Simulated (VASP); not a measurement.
# Gd (Fm-3m) in VASP: single point with PBE

Aim: the single point of Gd with PBE.

All numbers are computed with VASP 6.6.1; they aren't measurements. Logs are shortened: lines on timing, memory, paths and dates and some standing lists are left out, and cuts for length are marked.

### 1 The cell of the first run

The structure is cubic, space group Fm-3m (No. 225). Conventional cell: a = 5.172 Å, b = 5.172 Å, c = 5.172 Å, α = 90.00°, β = 90.00°, γ = 90.00°. Within 4.8 Å of Gd (site symmetry m-3m) lie 12 Gd at 3.66 Å.

This isn't the form of Gd at room conditions, which is hcp.

### 2 Single point, PBE

Contents of INCAR:

```
SYSTEM = Gd
ALGO = All ; EDIFF = 1E-6
ENCUT = 690 ; GGA = PE
GGA_COMPAT = .FALSE. ; ISEARCH = 1
ISIF = 2 ; ISMEAR = -1
KPAR = 4 ; LASPH = .TRUE.
LCHARG = .FALSE. ; LMAXMIX = 6
LREAL = .FALSE. ; LWAVE = .FALSE.
NBANDS = 15 ; NELM = 300
PREC = Accurate ; SIGMA = 0.05
```

Contents of KPOINTS:

```
k-points
0
G
  9 9 9
  0 0 0
```

Contents of POSCAR:

```
Gd
1.0
    0.0000000000      2.5858190855      2.5858190855
    2.5858190855      0.0000000000      2.5858190855
    2.5858190855      2.5858190855      0.0000000000
Gd
1
Direct
    0.0000000000      0.0000000000      0.0000000000
```

Potentials or basis: VASP PAW PBE potentials, release 64 (Gd).

Command:

```
$ cat potpaw_PBE.64/Gd/POTCAR > POTCAR
$ mpirun -np 4 vasp_std > vasp.out
```

OUTCAR:

```text
SYSTEM = Gd
   EDIFF = 1E-6
   ENCUT = 690
   GGA = PE
   ISIF = 2
   ISMEAR = -1
   LASPH = .TRUE.
   LREAL = .FALSE.
   NELM = 300
   PREC = Accurate

 ion  position               nearest neighbor table
   1  0.000  0.000  0.000-

  LATTYP: Found a face centered cubic cell.
 ALAT       =     5.1716381710

  Lattice vectors:

 A1 = (   0.0000000000,   2.5858190855,   2.5858190855)
 A2 = (   2.5858190855,   0.0000000000,   2.5858190855)
 A3 = (   2.5858190855,   2.5858190855,   0.0000000000)

Analysis of symmetry for initial positions (statically):
=====================================================================
 Subroutine PRICEL returns:
 Original cell was already a primitive cell.

 Routine SETGRP: Setting up the symmetry group for a
 face centered cubic supercell.

 Subroutine GETGRP returns: Found 48 space group operations
 (whereof 48 operations were pure point group operations)
 out of a pool of 48 trial point group operations.

The static configuration has the point symmetry O_h .

Analysis of symmetry for dynamics (positions and initial velocities):
=====================================================================
 Subroutine PRICEL returns:
 Original cell was already a primitive cell.

 Routine SETGRP: Setting up the symmetry group for a
 face centered cubic supercell.

 Subroutine GETGRP returns: Found 48 space group operations
 (whereof 48 operations were pure point group operations)
 out of a pool of 48 trial point group operations.

The dynamic configuration has the point symmetry O_h .

 Subroutine INISYM returns: Found 48 space group operations
 (whereof 48 operations are pure point group operations),
 and found     1 'primitive' translations

----------------------------------------------------------------------------------------

                                     Primitive cell

  volume of cell :      34.5800

  direct lattice vectors                    reciprocal lattice vectors
     0.000000000  2.585819085  2.585819085    -0.193362329  0.193362329  0.193362329
     2.585819085  0.000000000  2.585819085     0.193362329 -0.193362329  0.193362329
     2.585819085  2.585819085  0.000000000     0.193362329  0.193362329 -0.193362329

  length of vectors
     3.656900421  3.656900421  3.656900421     0.334913378  0.334913378  0.334913378

  position of ions in fractional coordinates (direct lattice)
     0.000000000  0.000000000  0.000000000

  ion indices of the primitive-cell ions
   primitive index   ion index
                 1           1

----------------------------------------------------------------------------------------

 KPOINTS: k-points

Automatic generation of k-mesh.
 Grid dimensions read from file:
 generate k-points for:    9    9    9

 Generating k-lattice:

  Cartesian coordinates                     Fractional coordinates (reciprocal lattice)
    -0.021484703  0.021484703  0.021484703     0.111111111  0.000000000  0.000000000
     0.021484703 -0.021484703  0.021484703     0.000000000  0.111111111  0.000000000
     0.021484703  0.021484703 -0.021484703     0.000000000  0.000000000  0.111111111

  Length of vectors
     0.037212598  0.037212598  0.037212598

  Shift w.r.t. Gamma in fractional coordinates (k-lattice)
     0.000000000  0.000000000  0.000000000

 Subroutine IBZKPT returns following result:
 ===========================================

 Found     35 irreducible k-points:

 Following reciprocal coordinates:
            Coordinates               Weight
  0.000000  0.000000  0.000000      1.000000
  0.111111  0.000000  0.000000      8.000000
  0.222222  0.000000  0.000000      8.000000
  0.333333  0.000000  0.000000      8.000000
  0.444444  0.000000  0.000000      8.000000
  0.111111  0.111111  0.000000      6.000000
[... 16 lines left out ...]
 -0.333333  0.333333  0.000000     12.000000
  0.444444  0.444444  0.000000      6.000000
 [... further k-points ...]
   k-points           NKPTS =     35   k-points in BZ     NKDIM =     35   number of bands    NBANDS=     15
   number of dos      NEDOS =    301   number of ions     NIONS =      1
   total plane-waves  NPLWV =  32768
   dimension x,y,z NGX =    32 NGY =   32 NGZ =   32
   dimension x,y,z NGXF=    64 NGYF=   64 NGZF=   64
   ions per type =               1
   NGX,Y,Z   is equivalent  to a cutoff of  14.55, 14.55, 14.55 a.u.
   NGXF,Y,Z  is equivalent  to a cutoff of  29.09, 29.09, 29.09 a.u.
 SYSTEM =  Gd
   PREC   = accura    normal or accurate (medium, high low for compatibility)
   ISTART =      0    job   : 0-new  1-cont  2-samecut
   ICHARG =      2    charge: 1-file 2-atom 10-const
   ISPIN  =      1    spin polarized calculation?
   LNONCOLLINEAR =      F non collinear calculations
   LSORBIT =      F    spin-orbit coupling
   LASPH  =      T    aspherical Exc in radial PAW
   ENCUT  =  690.0 eV  50.71 Ry    7.12 a.u.   7.83  7.83  7.83*2*pi/ulx,y,z
   NELM   =    300;   NELMIN=  2; NELMDL= -5     # of ELM steps
   EDIFF  = 0.1E-05   stopping-criterion for ELM
   LREAL  =      F    real-space projection
   EDIFFG = 0.1E-04   stopping-criterion for IOM
   NSW    =      0    number of steps for IOM
   IBRION =     -1    ionic relax: 0-MD 1-quasi-New 2-CG
   NFREE  =      0    steps in history (QN), initial steepest desc. (CG)
   ISIF   =      2    stress and relaxation
   ISYM   =      2    0-nonsym 1-usesym 2-fastsym
   POTIM  = 0.5000    time-step for ionic-motion
   TEBEG  =    0.0;   TEEND  =   0.0 temperature during run
   PSTRESS=    0.0 pullay stress
   NELECT =      18.0000    total number of electrons
   NUPDOWN=      -1.0000    fix difference up-down
   EMIN   =  10.00;   EMAX   =-10.00  energy-range for DOS
   EFERMI =   0.00;   METHOD = LEGACY
   ISMEAR =    -1;   SIGMA  =   0.05  broadening in eV -4-tet -1-fermi 0-gaus
   EFERMI_NEDOS =   21; number of points for ismear=-14 and -15
   IALGO  =     58    algorithm
   IMIX   =      4    mixing-type and parameters
     AMIX     =   0.40;   BMIX     =  1.00
     AMIX_MAG =   1.60;   BMIX_MAG =  1.00
  volume/ion in A,a.u.               =      34.58       233.36
  Fermi-wavevector in a.u.,A,eV,Ry     =   1.316914  2.488607 23.596086  1.734263
  Thomas-Fermi vector in A             =   2.446993
   LORBIT       =      0    0 simple, 1 ext, 2 COOP (PROOUT), +10 PAW based schemes
   GGA     = PE    functional components
   LHFCALC =     F    Hartree Fock is set to
   AEXX    =    0.0000 exact exchange contribution
   IVDW    =     0    specifies the selected vdW correction
   LEPSILON=     F    determine dielectric tensor
   LRPA    =     F    only Hartree local field effects (RPA)
 non-spin polarized calculation
  energy-cutoff  :      690.00
  volume of cell :       34.58
 maximum number of plane-waves:      1434
   NGX = 15   NGY = 15   NGZ = 15

 number of electron      18.0000005 magnetization

 Free energy of the ion-electron system (eV)
  ---------------------------------------------------
  ext. energy  EPLUGINS =         0.00000000
  ---------------------------------------------------
  free energy    TOTEN  =        -4.29506746 eV

  energy without entropy =       -3.97038033  energy(sigma->0) =       -4.13272389

 E-fermi :   2.4674     XC(G=0):  -9.7246

 val. band max:        2.4669122527   @ k =  -0.2222   0.2222   0.0000
 cond. band min:       2.4686066876   @ k =   0.3333   0.3333   0.0000
 fundamental gap:      0.0016944349
 Fermi energy:         2.4674234647

 k-point     1 :       0.0000    0.0000    0.0000
  band No.  band energies     occupation
      1     -39.7736      2.00000
      2     -17.4530      2.00000
      3     -17.4530      2.00000
      4     -17.4530      2.00000
      5      -1.7668      2.00000
      6       2.2295      1.98320
      7       2.3772      1.72057
      8       2.3772      1.72057
      9       2.3772      1.72049
     10       2.6075      0.11600
     11       2.6075      0.11598
     12       2.6075      0.11592
     13       7.1265      0.00000
     14       5.0115      0.00000
     15       5.6125      0.00000

 k-point     2 :       0.1111    0.0000    0.0000
  band No.  band energies     occupation
      1     -39.7662      2.00000
      2     -17.5459      2.00000
      3     -17.4644      2.00000
      4     -17.4644      2.00000
      5      -1.4398      2.00000
      6       2.2269      1.98405
      7       2.3670      1.76623
      8       2.3885      1.66170
      9       2.3885      1.66169
     10       2.5741      0.21443
     11       2.5741      0.21441
     12       2.6083      0.11432
     13       6.4884      0.00000
     14       5.3214      0.00000
     15       7.8876      0.00000

 k-point     3 :       0.2222    0.0000    0.0000
  band No.  band energies     occupation
      1     -39.7473      2.00000
      2     -17.7730      2.00000
      3     -17.4932      2.00000
      4     -17.4932      2.00000
      5      -0.5841      2.00000
      6       2.2347      1.98136
      7       2.3410      1.85420
      8       2.4178      1.46502
      9       2.4178      1.46479
     10       2.5128      0.58057
     11       2.5128      0.58052
     12       2.6103      0.11011
     13       4.1293      0.00000
     14       5.3080      0.00000
     15       5.3081      0.00000
[... 343 lines left out ...]
 k-point    23 :      -0.3333    0.3333    0.0000
  band No.  band energies     occupation
      1     -39.6939      2.00000
      2     -17.9534      2.00000
      3     -17.9467      2.00000
      4     -17.6250      2.00000
      5       2.0158      1.99976
      6       2.3466      1.83808
      7       2.3810      1.70170
      8       2.4329      1.33815
      9       2.4691      0.99029
     10       2.5276      0.46639
     11       2.5322      0.43438
     12       2.6446      0.05622
     13       2.8911      0.00042
     14       4.0287      0.00000
     15       6.4794      0.00000

 k-point    24 :       0.4444    0.4444    0.0000
  band No.  band energies     occupation
      1     -39.6913      2.00000
      2     -18.1257      2.00000
      3     -17.7086      2.00000
      4     -17.7086      2.00000
      5       1.1334      2.00000
      6       2.1031      1.99863
      7       2.4099      1.52386
      8       2.4344      1.32432
      9       2.4354      1.31583
     10       2.4354      1.31511
     11       2.5034      0.66144
     12       2.5034      0.66071
     13       2.5591      0.27844
     14       5.4284      0.00000
     15       9.0410      0.00000

 [... further k-points ...]

------------------------ aborting loop because EDIFF is reached ----------------------------------------

  FORCE on cell =-STRESS in cart. coord.  units (eV):
  Direction    XX          YY          ZZ          XY          YZ          ZX
  --------------------------------------------------------------------------------------
  -------------------------------------------------------------------------------------
  Total       -0.5856516     -0.5856516     -0.5856516      0.0000000      0.0000000     -0.0000000
  in kB      -27.1347312    -27.1347312    -27.1347312      0.0000000      0.0000000     -0.0000000
  external PRESSURE =     -27.1347312 kB  Pullay stress =       0.0000000 kB

 VOLUME and BASIS-vectors are now :
 -----------------------------------------------------------------------------
  energy-cutoff  :      690.00
  volume of cell :       34.58
      direct lattice vectors                 reciprocal lattice vectors
     0.000000000  2.585819085  2.585819085    -0.193362329  0.193362329  0.193362329
     2.585819085  0.000000000  2.585819085     0.193362329 -0.193362329  0.193362329
     2.585819085  2.585819085  0.000000000     0.193362329  0.193362329 -0.193362329

 POSITION                                       TOTAL-FORCE (eV/Angst)
 -----------------------------------------------------------------------------------
      0.00000      0.00000      0.00000         0.000000      0.000000      0.000000
 -----------------------------------------------------------------------------------
    total drift:                                0.000000      0.000000      0.000000

  FREE ENERGIE OF THE ION-ELECTRON SYSTEM (eV)
  ---------------------------------------------------
  free  energy   TOTEN  =        -4.2950674557 eV

  energy  without entropy=       -3.9703763578  energy(sigma->0) =       -4.13272191
```

It took 55 s on 4 MPI ranks of Intel Xeon Platinum 8259CL at 2.50GHz (Skylake/Cascade Lake), shared host; peak memory 0.21 GiB.

What came out:

```yaml
Free_energy: -4.2951 eV
Pressure: -2.7 GPa
Band_gap_on_the_k_mesh: zero (bands 9 and 10 overlap by 0.03 eV)
```

Levels at points of the mesh, in eV from the Fermi level:
| k point | band 6 | band 7 | band 8 | band 9 | band 10 | band 11 | band 12 | band 13 |
| --- | --- | --- | --- | --- | --- | --- | --- | --- |
| (0.00, 0.00, 0.00) | -0.24 | -0.09 | -0.09 | -0.09 | 0.14 | 0.14 | 0.14 | 4.66 |

Caveat: spin-orbit coupling is left out, which moves the levels of the heavy elements; the run has no spin polarisation; semilocal functionals describe open f shells poorly, which spoils levels, moments and volumes. Spin polarisation is off, so any magnetic state and its effect on volume and gap are missing.
